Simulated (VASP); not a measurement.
Write the native input for VASP 6.6.1 that does the following.

```yaml
Task: single point
Functional: LDA
Potentials_or_basis: VASP PAW LDA potentials, release 64 (Ca_sv)
Cutoff: 520 eV
k_mesh: 14 × 14 × 13
Occupations: fermi-dirac, width 0.08 eV
Spin: no spin polarisation
Dipole_correction: no
Further_INCAR_settings: ALGO = Normal; EDIFF = 1e-06; NBANDS = 11
```

The structure of Ca lies in POSCAR:

```
Ca
1.0
    3.0393237370      0.0000000000      0.0000000000
   -1.5196618685      2.6321315666      0.0000000000
    0.0000000000      0.0000000000      2.7422710948
Ca
1
Direct
    0.0000000000      0.0000000000      0.0000000000
```

This isn't the form of Ca at room conditions, which is fcc.

One way to write it, as run:

INCAR

```
PREC     = Accurate       # precision mode
ENCUT    = 520            # plane-wave cutoff, eV
EDIFF    = 1E-6           # SCF threshold, eV
ISMEAR   = -1             # smearing method
SIGMA    = 0.08           # smearing width, eV
LREAL    = False          # projectors in reciprocal space
LASPH    = True           # aspherical terms in the spheres
NELM     = 60             # most SCF steps
ALGO     = Normal         # electronic algorithm
ISIF     = 2              # what is computed and relaxed
LWAVE    = False          # write WAVECAR
LCHARG   = False          # write CHGCAR
GGA      = CA             # functional
NBANDS   = 11             # bands
```

KPOINTS

```
regular mesh
0
Gamma
  14 14 13
```

Potentials or basis: VASP PAW LDA potentials, release 64 (Ca_sv).

The run is started by

```sh
$ cat potpaw_LDA.64/Ca_sv/POTCAR > POTCAR
$ mpirun -np 1 vasp_std > vasp.out
```

Results of the run:

| Item | Value |
| --- | --- |
| Pressure | 20.2 GPa |
| Band gap on the k mesh | zero (bands 5 and 6 overlap by 0.52 eV) |

Caveat: the cell stands under pressure.

Wall time 39 s on 1 thread of Intel Xeon 8259CL, with other jobs on the host, peak memory 0.15 GiB.
